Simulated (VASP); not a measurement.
# MoS2 in VASP: a series of runs

MoS2 is run at these levels: LDA, r2SCAN; tasks: single point.

All numbers are computed with VASP 6.6.1; they aren't measurements. Logs are shortened: lines on timing, memory, paths and dates and some standing lists are left out, and cuts for length are marked.

**1. The cell of the first run**

The cell holds a slab with vacuum, 3 atoms: a = 3.184 Å, b = 3.184 Å, c = 30.573 Å, α = 90.00°, β = 90.00°, γ = 120.00°.

**2. Single point, LDA**

Input file INCAR:

```
PREC = Accurate
ENCUT = 520
EDIFF = 1E-7
ISMEAR = 0
SIGMA = 0.01
LREAL = False
LASPH = True
NELM = 80
ALGO = Normal
ISIF = 2
LWAVE = False
LCHARG = True
LDIPOL = True
IDIPOL = 3
DIPOL = 0.5 0.5 0.294
LELF = True
LVHAR = True
LVACPOTAV = True
NBANDS = 20
```

Input file KPOINTS:

```
regular mesh
0
Gamma
  12 12 1
```

Input file POSCAR:

```
MoS2
1.0
    3.1838772673      0.0000000000      0.0000000000
   -1.5919386337      2.7573185960      0.0000000000
    0.0000000000      0.0000000000     30.5725179208
Mo S
1 2
Direct
    0.3333333333      0.6666666667      0.2943820337
    0.6666666667      0.3333333333      0.3451609902
    0.6666666667      0.3333333333      0.2436030772
```

Potentials or basis: VASP PAW LDA potentials, release 64 (Mo_sv, S).

Started as:

```sh
$ cat potpaw_LDA.64/Mo_sv/POTCAR potpaw_LDA.64/S/POTCAR > POTCAR
$ mpirun -np 1 vasp_std > vasp.out
```

OUTCAR:

```text
PREC = Accurate
   ENCUT = 520
   EDIFF = 1E-7
   ISMEAR = 0
   LREAL = False
   LASPH = True
   NELM = 80
   ISIF = 2

 ion  position               nearest neighbor table
   1  0.333  0.667  0.294-   2 2.41   3 2.41   2 2.41   3 2.41   2 2.41   3 2.41
   2  0.667  0.333  0.345-   1 2.41   1 2.41   1 2.41
   3  0.667  0.333  0.244-   1 2.41   1 2.41   1 2.41

  LATTYP: Found a hexagonal cell.
 ALAT       =     3.1838772673
 C/A-ratio  =     9.6022915942

  Lattice vectors:

 A1 = (   3.1838772673,   0.0000000000,   0.0000000000)
 A2 = (  -1.5919386337,   2.7573185960,   0.0000000000)
 A3 = (   0.0000000000,   0.0000000000,  30.5725179208)

Analysis of symmetry for initial positions (statically):
=====================================================================
 Subroutine PRICEL returns:
 Original cell was already a primitive cell.

 Routine SETGRP: Setting up the symmetry group for a
 hexagonal supercell.

 Subroutine GETGRP returns: Found 12 space group operations
 (whereof  6 operations were pure point group operations)
 out of a pool of 24 trial point group operations.

The static configuration has the point symmetry C_3v.
 The point group associated with its full space group is D_3h.

Analysis of symmetry for dynamics (positions and initial velocities):
=====================================================================
 Subroutine PRICEL returns:
 Original cell was already a primitive cell.

 Routine SETGRP: Setting up the symmetry group for a
 hexagonal supercell.

 Subroutine GETGRP returns: Found 12 space group operations
 (whereof  6 operations were pure point group operations)
 out of a pool of 24 trial point group operations.

The dynamic configuration has the point symmetry C_3v.
 The point group associated with its full space group is D_3h.

 Subroutine INISYM returns: Found 12 space group operations
 (whereof  6 operations are pure point group operations),
 and found     1 'primitive' translations

----------------------------------------------------------------------------------------

                                     Primitive cell

  volume of cell :     268.3950

  direct lattice vectors                    reciprocal lattice vectors
     3.183877267  0.000000000  0.000000000     0.314082459  0.181335592  0.000000000
    -1.591938634  2.757318596  0.000000000     0.000000000  0.362671184  0.000000000
     0.000000000  0.000000000 30.572517921     0.000000000  0.000000000  0.032709115

  length of vectors
     3.183877267  3.183877267 30.572517921     0.362671184  0.362671184  0.032709115

  position of ions in fractional coordinates (direct lattice)
     0.333333333  0.666666667  0.294382034
     0.666666667  0.333333333  0.345160990
     0.666666667  0.333333333  0.243603077

  ion indices of the primitive-cell ions
   primitive index   ion index
                 1           1
                 2           2
                 3           3

----------------------------------------------------------------------------------------

 KPOINTS: regular mesh

Automatic generation of k-mesh.
 Grid dimensions read from file:
 generate k-points for:   12   12    1

 Generating k-lattice:

  Cartesian coordinates                     Fractional coordinates (reciprocal lattice)
     0.026173538  0.015111299  0.000000000     0.083333333  0.000000000  0.000000000
     0.000000000  0.030222599  0.000000000     0.000000000  0.083333333  0.000000000
     0.000000000  0.000000000  0.032709115     0.000000000  0.000000000  1.000000000

  Length of vectors
     0.030222599  0.030222599  0.032709115

  Shift w.r.t. Gamma in fractional coordinates (k-lattice)
     0.000000000  0.000000000  0.000000000

 Subroutine IBZKPT returns following result:
 ===========================================

 Found     19 irreducible k-points:

 Following reciprocal coordinates:
            Coordinates               Weight
  0.000000  0.000000  0.000000      1.000000
  0.083333  0.000000  0.000000      6.000000
  0.166667 -0.000000  0.000000      6.000000
  0.250000  0.000000  0.000000      6.000000
  0.333333  0.000000  0.000000      6.000000
  0.416667  0.000000  0.000000      6.000000
[... 11 lines left out ...]
  0.333333  0.250000  0.000000     12.000000
  0.333333  0.333333  0.000000      2.000000
   k-points           NKPTS =     19   k-points in BZ     NKDIM =     19   number of bands    NBANDS=     20
   number of dos      NEDOS =    301   number of ions     NIONS =      3
   total plane-waves  NPLWV = 138240
   dimension x,y,z NGX =    24 NGY =   24 NGZ =  240
   dimension x,y,z NGXF=    48 NGYF=   48 NGZF=  480
   ions per type =               1   2
   NGX,Y,Z   is equivalent  to a cutoff of  12.53, 12.53, 13.05 a.u.
   NGXF,Y,Z  is equivalent  to a cutoff of  25.06, 25.06, 26.10 a.u.
 SYSTEM =  unknown system
   PREC   = accura    normal or accurate (medium, high low for compatibility)
   ISTART =      0    job   : 0-new  1-cont  2-samecut
   ICHARG =      2    charge: 1-file 2-atom 10-const
   ISPIN  =      1    spin polarized calculation?
   LNONCOLLINEAR =      F non collinear calculations
   LSORBIT =      F    spin-orbit coupling
   LASPH  =      T    aspherical Exc in radial PAW
   ENCUT  =  520.0 eV  38.22 Ry    6.18 a.u.   5.92  5.92 56.84*2*pi/ulx,y,z
   NELM   =     80;   NELMIN=  2; NELMDL= -5     # of ELM steps
   EDIFF  = 0.1E-06   stopping-criterion for ELM
   LREAL  =      F    real-space projection
   EDIFFG = 0.1E-05   stopping-criterion for IOM
   NSW    =      0    number of steps for IOM
   IBRION =     -1    ionic relax: 0-MD 1-quasi-New 2-CG
   NFREE  =      0    steps in history (QN), initial steepest desc. (CG)
   ISIF   =      2    stress and relaxation
   ISYM   =      2    0-nonsym 1-usesym 2-fastsym
   POTIM  = 0.5000    time-step for ionic-motion
   TEBEG  =    0.0;   TEEND  =   0.0 temperature during run
   PSTRESS=    0.0 pullay stress
   NELECT =      26.0000    total number of electrons
   NUPDOWN=      -1.0000    fix difference up-down
   EMIN   =  10.00;   EMAX   =-10.00  energy-range for DOS
   EFERMI =   0.00;   METHOD = LEGACY
   ISMEAR =     0;   SIGMA  =   0.01  broadening in eV -4-tet -1-fermi 0-gaus
   EFERMI_NEDOS =   21; number of points for ismear=-14 and -15
   IALGO  =     38    algorithm
   IMIX   =      4    mixing-type and parameters
     AMIX     =   0.40;   BMIX     =  1.00
     AMIX_MAG =   1.60;   BMIX_MAG =  1.00
  volume/ion in A,a.u.               =      89.47       603.74
  Fermi-wavevector in a.u.,A,eV,Ry     =   0.751867  1.420823  7.691431  0.565304
  Thomas-Fermi vector in A             =   1.848947
   LORBIT       =      0    0 simple, 1 ext, 2 COOP (PROOUT), +10 PAW based schemes
   GGA     = CA    functional components
   LHFCALC =     F    Hartree Fock is set to
   AEXX    =    0.0000 exact exchange contribution
   IVDW    =     0    specifies the selected vdW correction
   LEPSILON=     F    determine dielectric tensor
   LRPA    =     F    only Hartree local field effects (RPA)
 non-spin polarized calculation
 Gauss-broadening in eV      SIGMA  =   0.01
  energy-cutoff  :      520.00
  volume of cell :      268.40
 maximum number of plane-waves:      7273
 NGX is ok and might be reduce to    24
   NGX = 11   NGY = 11   NGZ =113

 dipolmoment           0.000000      0.000000     -0.000000 electrons x Angstroem

 number of electron      25.9999999 magnetization

 dipolmoment           0.000000      0.000000      0.000000 electrons x Angstroem

 Free energy of the ion-electron system (eV)
  ---------------------------------------------------
  ext. energy  EPLUGINS =         0.00000000
  ---------------------------------------------------
  free energy    TOTEN  =       -24.32218157 eV

  energy without entropy =      -24.32218157  energy(sigma->0) =      -24.32218157

 E-fermi :  -3.3685     XC(G=0):  -2.5620

 val. band max:       -3.5807725772   @ k =   0.0000   0.0000   0.0000
 cond. band min:      -1.9785565275   @ k =   0.3333   0.3333   0.0000
 fundamental gap:      1.6022160497
 Fermi energy:        -3.3684792201

 k-point     1 :       0.0000    0.0000    0.0000
  band No.  band energies     occupation
      1     -64.1053      2.00000
      2     -38.4496      2.00000
      3     -38.2316      2.00000
      4     -38.2316      2.00000
      5     -17.6310      2.00000
      6     -16.2786      2.00000
[... 12 lines left out ...]
     19       2.1992      0.00000
     20       2.5709      0.00000

 k-point     2 :       0.0833    0.0000    0.0000
  band No.  band energies     occupation
      1     -64.1027      2.00000
      2     -38.4445      2.00000
      3     -38.2578      2.00000
      4     -38.2376      2.00000
      5     -17.5274      2.00000
      6     -16.2374      2.00000
[... 12 lines left out ...]
     19       2.3336      0.00000
     20       2.7673      0.00000

 k-point     3 :       0.1667   -0.0000    0.0000
  band No.  band energies     occupation
      1     -64.0956      2.00000
      2     -38.4305      2.00000
      3     -38.3286      2.00000
      4     -38.2538      2.00000
      5     -17.2327      2.00000
      6     -16.1203      2.00000
[... 12 lines left out ...]
     19       2.7229      0.00000
     20       3.1894      0.00000

 k-point     4 :       0.2500    0.0000    0.0000
  band No.  band energies     occupation
      1     -64.0860      2.00000
      2     -38.4242      2.00000
      3     -38.4115      2.00000
      4     -38.2758      2.00000
      5     -16.7970      2.00000
      6     -15.9485      2.00000
[... 12 lines left out ...]
     19       3.3218      0.00000
     20       3.8648      0.00000

 k-point     5 :       0.3333    0.0000    0.0000
  band No.  band energies     occupation
      1     -64.0763      2.00000
      2     -38.5183      2.00000
      3     -38.3923      2.00000
      4     -38.2977      2.00000
      5     -16.3085      2.00000
      6     -15.7599      2.00000
[... 12 lines left out ...]
     19       3.9410      0.00000
     20       4.2634      0.00000

 k-point     6 :       0.4167    0.0000    0.0000
  band No.  band energies     occupation
      1     -64.0692      2.00000
      2     -38.5863      2.00000
      3     -38.3782      2.00000
      4     -38.3137      2.00000
      5     -15.9025      2.00000
      6     -15.6086      2.00000
[... 12 lines left out ...]
     19       4.1603      0.00000
     20       4.3489      0.00000

 k-point     7 :       0.5000    0.0000    0.0000
  band No.  band energies     occupation
      1     -64.0666      2.00000
      2     -38.6110      2.00000
      3     -38.3731      2.00000
      4     -38.3195      2.00000
      5     -15.7399      2.00000
      6     -15.5499      2.00000
[... 12 lines left out ...]
     19       4.2472      0.00000
     20       4.6132      0.00000
[... 162 lines left out ...]
 k-point    15 :       0.3333    0.1667    0.0000
  band No.  band energies     occupation
      1     -64.0666      2.00000
      2     -38.5638      2.00000
      3     -38.3731      2.00000
      4     -38.3688      2.00000
      5     -15.7605      2.00000
      6     -15.5321      2.00000
[... 12 lines left out ...]
     19       5.0313      0.00000
     20       5.0391      0.00000

 k-point    16 :       0.4167    0.1667    0.0000
  band No.  band energies     occupation
      1     -64.0643      2.00000
      2     -38.5802      2.00000
      3     -38.3790      2.00000
      4     -38.3687      2.00000
      5     -15.6184      2.00000
      6     -15.4757      2.00000
[... 12 lines left out ...]
     19       5.5137      0.00000
     20       5.5257      0.00000

 k-point    17 :       0.2500    0.2500    0.0000
  band No.  band energies     occupation
      1     -64.0666      2.00000
      2     -38.5414      2.00000
      3     -38.3918      2.00000
      4     -38.3731      2.00000
      5     -15.7673      2.00000
      6     -15.5261      2.00000
[... 12 lines left out ...]
     19       4.7599      0.00000
     20       5.0638      0.00000

 k-point    18 :       0.3333    0.2500    0.0000
  band No.  band energies     occupation
      1     -64.0631      2.00000
      2     -38.5462      2.00000
      3     -38.4296      2.00000
      4     -38.3661      2.00000
      5     -15.5482      2.00000
      6     -15.4303      2.00000
[... 12 lines left out ...]
     19       4.5708      0.00000
     20       5.6279      0.00000

 k-point    19 :       0.3333    0.3333    0.0000
  band No.  band energies     occupation
      1     -64.0617      2.00000
      2     -38.5181      2.00000
      3     -38.4736      2.00000
      4     -38.3636      2.00000
      5     -15.4693      2.00000
      6     -15.3899      2.00000
[... 12 lines left out ...]
     19       3.9509      0.00000
     20       5.9016      0.00000

------------------------ aborting loop because EDIFF is reached ----------------------------------------

 vacuum level on the upper side and lower side of the slab       (xc-potential included)        -0.103        -0.104

  FORCE on cell =-STRESS in cart. coord.  units (eV):
  Direction    XX          YY          ZZ          XY          YZ          ZX
  --------------------------------------------------------------------------------------
  -------------------------------------------------------------------------------------
  Total       -2.2585427     -2.2585427     -1.2571489      0.0000000      0.0000000     -0.0000000
  in kB      -13.4823132    -13.4823132     -7.5045183      0.0000000      0.0000000     -0.0000000
  external PRESSURE =     -11.4897149 kB  Pullay stress =       0.0000000 kB

 VOLUME and BASIS-vectors are now :
 -----------------------------------------------------------------------------
  energy-cutoff  :      520.00
  volume of cell :      268.40
      direct lattice vectors                 reciprocal lattice vectors
     3.183877267  0.000000000  0.000000000     0.314082459  0.181335592  0.000000000
    -1.591938634  2.757318596  0.000000000     0.000000000  0.362671184  0.000000000
     0.000000000  0.000000000 30.572517921     0.000000000  0.000000000  0.032709115

 POSITION                                       TOTAL-FORCE (eV/Angst)
 -----------------------------------------------------------------------------------
     -0.00000      1.83821      9.00000         0.000000     -0.000000      0.000000
      1.59194      0.91911     10.55244         0.000000      0.000000     -0.396565
      1.59194      0.91911      7.44756        -0.000000      0.000000      0.396565
 -----------------------------------------------------------------------------------
    total drift:                                0.000000      0.000000      0.000043

  FREE ENERGIE OF THE ION-ELECTRON SYSTEM (eV)
  ---------------------------------------------------
  free  energy   TOTEN  =       -24.3221815747 eV

  energy  without entropy=      -24.3221815747  energy(sigma->0) =      -24.32218157

 vacuum level on the upper side and lower side of the slab         2.570         2.570
```

Run time: 2.3 min. Hardware: 1 thread of Intel Xeon Platinum 8259CL at 2.50GHz (Skylake/Cascade Lake), shared host; peak memory 0.33 GiB.

What came out:

* Free energy: -24.3222 eV
* Largest force: 0.397 eV/Å
* Band gap on the k mesh: 1.60 eV (least direct gap 1.67 eV)
* Ionisation potential of the upper face: 6.15 eV

Forces on the atoms (eV/Å):
```
Mo   0.000  0.000  0.000
S    0.000  0.000 -0.397
S    0.000  0.000  0.397
```

**3. Single point, r2SCAN**

POSCAR is that of step 2.

Input file INCAR.step1:

```
SYSTEM = MoS2
ALGO = Normal
DIPOL = 0.5 0.5 0.294
EDIFF = 1E-4
ENCUT = 520
GGA = PE
IDIPOL = 3
ISMEAR = -1
LASPH = .TRUE.
LCHARG = .FALSE.
LDIPOL = .TRUE.
LREAL = .FALSE.
LWAVE = .TRUE.
NBANDS = 20
NELM = 60
PREC = Accurate
SIGMA = 0.02
```

Input file INCAR.step2:

```
SYSTEM = MoS2
ALGO = Normal
DIPOL = 0.5 0.5 0.294
EDIFF = 1E-6
ENCUT = 520
IDIPOL = 3
ISIF = 2
ISMEAR = -1
ISTART = 1
LASPH = .TRUE.
LCHARG = .FALSE.
LDIPOL = .TRUE.
LMIXTAU = .TRUE.
LREAL = .FALSE.
LWAVE = .FALSE.
METAGGA = R2SCAN
NBANDS = 20
NELM = 60
PREC = Accurate
SIGMA = 0.02
```

Input file KPOINTS:

```
k-points
0
G
  12 12 1
  0 0 0
```

Potentials or basis: VASP PAW PBE potentials, release 64 (Mo_sv, S).

Started as:

```sh
$ cat potpaw_PBE.64/Mo_sv/POTCAR potpaw_PBE.64/S/POTCAR > POTCAR
$ cp INCAR.step1 INCAR
$ mpirun -np 1 vasp_std > vasp.out
$ cp INCAR.step2 INCAR
$ mpirun -np 1 vasp_std > vasp.out
```

It took 9.7 min on 1 thread of Intel Xeon Platinum 8259CL at 2.50GHz (Skylake/Cascade Lake), shared host; peak memory 0.42 GiB.

The run converged. Its results:

```
Free energy            : -45.0011 eV
Band gap on the k mesh : 1.69 eV (least direct gap 1.77 eV)
```

Levels at points of the mesh, in eV from the valence-band top:
```tsv
k point	band 10	band 11	band 12	band 13	band 14	band 15	band 16	band 17
(0.00, 0.00, 0.00)	-1.91	-1.71	-1.71	0.00	2.89	2.89	3.15	3.15
(0.50, 0.00, 0.00)	-3.43	-2.04	-1.17	-0.70	2.32	2.85	4.16	4.53
```

Caveat: the PAW data sets were made with another functional, which shifts forces and pressure a little.
